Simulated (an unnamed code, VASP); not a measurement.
Two plane-wave programs on Co

File INCAR:

```
PREC = Accurate
ENCUT = 520
EDIFF = 1E-6
ISMEAR = -1
SIGMA = 0.08
LREAL = F
LASPH = T
NELM = 150
ALGO = Normal
ISIF = 2
LWAVE = F
LCHARG = T
ISPIN = 2
MAGMOM = 2 2
LORBIT = 11
LMAXMIX = 4
GGA = PE
LELF = T
LVHAR = T
NBANDS = 20
```

KPOINTS

```
regular mesh
0
Gamma
  15 15 8
```

File POSCAR:

```
Co
1.0
    2.4873648738      0.0000000000      0.0000000000
   -1.2436824369      2.1541211692      0.0000000000
    0.0000000000      0.0000000000      4.0632895034
Co
2
Direct
    0.6666666667      0.3333333333      0.2598610000
    0.3333333333      0.6666666667      0.7401390000
```

Input for the unnamed code:

```yaml
crystal:
  lattice:
    - [2.4873648738, 0.0, 0.0]
    - [-1.2436824369, 2.1541211692, 0.0]
    - [0.0, 0.0, 4.0632895034]
  atoms:
    - { symbol: Co, position: [0.6666666667, 0.3333333333, 0.259861], spin: 2.0 }
    - { symbol: Co, position: [0.3333333333, 0.6666666667, 0.740139], spin: 2.0 }
magnetization:
  spin_polarized: true
kpoints:
  mp_grid: { grid: [15, 15, 8] }
scf:
  occupations: { method: fermi_dirac, width: 0.08 }
  lower_state_search: "off"
hamiltonian:
  xc: pbe
  pseudopotentials: { kind: paw }
output:
  forces: true
  stress: true
  eigenvalues: true
  populations: true
  dos: { projected: true, de: 0.1, e_range: [-8, 5] }
  write_density: true
  write_potential: true
  elf: true
  volumetric_format: npy
```

Alike in both runs: task single point; functional PBE; k mesh 15 × 15 × 8; occupations fermi-dirac, width 0.08 eV; collinear spin.

|  | VASP | unnamed code |
| --- | --- | --- |
| version | VASP 6.6.1 | unnamed code |
| potentials or method | VASP PAW PBE potentials, release 64 (Co) | PAW with the unnamed code's default frozen-core files, scalar-relativistic |
| plane-wave cutoff (eV) | 520 | 420 |
| valence electrons in the cell | 18 | 34 |

The unnamed code gave:

| Quantity | Value |
| --- | --- |
| pressure (GPa) | 0.7 |
| traceless stress, the component that is largest in VASP (GPa) | -1.11 |
| rms of the force components (eV/Å) | 0.296 |
| net moment per atom (μB) | 1.63 |
| size of the moment on the site where the two differ most (μB) | 1.71 |

Q: Which values does VASP return?

A: Pressure (GPa): 0.0; traceless stress, the component that is largest in VASP (GPa): -1.19; rms of the force components (eV/Å): 0.288; net moment per atom (μB): 1.63; size of the moment on the site where the two differ most (μB): 1.65.

Site moments also hang on the region over which each program counts them. Atom by atom the forces differ by 0.008 eV/Å (rms over components). VASP's potentials hold 18 valence electrons a cell and the unnamed code's 34, so a difference there can come from the potentials and not from the codes.

Time and hardware:

- unnamed code: 24 s of wall time on 1 thread of an Arm Neoverse V1, started by `dft run input.yaml --threads 1 --pin off --max-ram 3072MiB --backend cpu --events-out ev --progress --plain --runs-dir out`.

Each run was timed once on a shared host, so it is rough. A run may also have computed things that aren't shown. The unnamed code was a development build. These times show the scale of the cost.
